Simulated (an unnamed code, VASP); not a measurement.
## Two plane-wave programs on TiB2

```
Ti B
1.0
     3.13420    0.00000    0.00000
    -1.56710    2.71429    0.00000
     0.00000    0.00000   26.17352
Ti B
1 2
Cartesian
  0.0000 0.0000 8.1874
  0.0000 1.8095 6.9973
  1.5671 0.9048 6.9973
```

Change from the starting cell: species swapped into a sheet of the MB2-top type.

Alike in both runs: functional PBE; k mesh 12 × 12 × 1; occupations gaussian, width 0.02 eV; no spin polarisation.

The unnamed code relaxed the structure, and its values are those at the end. VASP's run is a single point on that final structure, the one shown.

|  | VASP | unnamed code |
| --- | --- | --- |
| version | VASP 6.6.1 | unnamed code |
| potentials or method | VASP PAW PBE potentials, release 64 (Ti_sv, B), cutoff 520 eV | scalar-relativistic, plane waves, PAW |
| valence electrons in the cell | 18 | 18 |

```csv
,VASP,unnamed code,unnamed code less VASP
gap on the k mesh at the Fermi level (eV),0.43,0.43,+0.001
least direct gap on the mesh (eV),0.43,0.43,+0.001
rms of the force components (eV/Å),0.006,0.000,-0.0062
```

The functional is the same, so the differences come from potentials, cutoffs and numerics. The unnamed code's warnings: slab cell height set.

How long it took:

|  | unnamed code | VASP |
| --- | --- | --- |
| wall time | 35 s | not given |
| run on | 1 thread | 1 core |
| processor | Intel Xeon Platinum 8488C (Sapphire Rapids) | Intel Xeon 8259CL |
| launch command | `dft run input.yaml --threads 1 --pin off --max-ram 2048MiB --backend cpu --events-out ev --progress --plain --runs-dir out` | `mpirun -np 1 vasp_std > vasp.out` |

Each time is that of a single run on a host shared with other jobs, which can slow it. The unnamed code's time covers its whole relaxation, of 4 steps. The unnamed code was a development build. These times show the scale of the cost.
